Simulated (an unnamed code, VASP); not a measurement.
## LiTa3 in VASP and in the unnamed code

INCAR

```
PREC = Accurate
ENCUT = 600
EDIFF = 1E-6
ISMEAR = 0
SIGMA = 0.1
LREAL = False
LASPH = True
NELM = 60
ALGO = Fast
ISIF = 3
LWAVE = False
LCHARG = False
GGA = PE
IBRION = 2
NSW = 100
EDIFFG = -0.01
```

The input KPOINTS:

```
regular mesh
0
Gamma
  12 12 12
```

File POSCAR:

```
LiTa3
1.0
    4.0997628956      0.0000000000      0.0000000000
    0.0000000000      4.0997628956      0.0000000000
    0.0000000000      0.0000000000      4.0997628956
Li Ta
1 3
Direct
    0.0000000000      0.0000000000      0.0000000000
    0.0000000000      0.5000000000      0.5000000000
    0.5000000000      0.0000000000      0.5000000000
    0.5000000000      0.5000000000      0.0000000000
```

Input for the unnamed code:

```yaml
crystal:
  lattice:
    - [4.0997628956, 0.0, 0.0]
    - [0.0, 4.0997628956, 0.0]
    - [0.0, 0.0, 4.0997628956]
  atoms:
    - { symbol: Li, position: [0.0, 0.0, 0.0] }
    - { symbol: Ta, position: [0.0, 0.5, 0.5] }
    - { symbol: Ta, position: [0.5, 0.0, 0.5] }
    - { symbol: Ta, position: [0.5, 0.5, 0.0] }
basis:
  ecutwfc: 420
kpoints:
  mp_grid: { grid: [12, 12, 12] }
hamiltonian:
  xc: pbe
scf:
  occupations: { method: gaussian, width: 0.1 }
output:
  forces: true
  stress: true
  eigenvalues: true
relax:
  adjacent_minimum: "off"
  f_tol: 0.01
  max_steps: 80
  cell: { stress_tol: 0.05 }
```

Alike in both runs: task relaxation of cell and atoms; functional PBE; k mesh 12 × 12 × 12; occupations gaussian, width 0.1 eV; no spin polarisation.

|  | VASP | unnamed code |
| --- | --- | --- |
| version | VASP 6.6.1 | unnamed code |
| potentials or method | VASP PAW PBE potentials, release 64 (Li_sv, Ta_pv) | scalar-relativistic, plane waves, PAW |
| plane-wave cutoff (eV) | 600 | 420 |
| valence electrons in the cell | 36 | 42 |

|  | VASP | unnamed code | unnamed code less VASP |
| --- | --- | --- | --- |
| gap on the k mesh at the Fermi level, each at its own relaxed structure (eV) | none | none | - |
| relaxed volume (Å³/atom) | 17.23 | 17.23 | 0.000 |
| relaxed length of the cell vector where the two differ most in proportion (Å) | 4.100 | 4.100 | 0.0000 |

A gap of «none» marks a metal or a gap that the smearing closes. VASP's potentials hold 36 valence electrons a cell and the unnamed code's 42, so a difference there can come from the potentials and not from the codes.

Spin-orbit coupling is off throughout. Noted on VASP's run: the cutoff is under 1.25 times that of the potentials, so the pressure is a little rough; the relaxation stopped at its first step, so nothing moved.

Cost of the runs:

- unnamed code: 15 s of wall time on 1 thread of an AMD EPYC 7R43 (Zen 3), started by `dft run input.yaml --threads 1 --pin off --max-ram 2560MiB --backend cpu --events-out ev --progress --plain --runs-dir out`.

Each run was timed once on a host shared with other jobs, which can slow it. The unnamed code's time covers its whole relaxation, of 2 steps. The unnamed code was a development build.
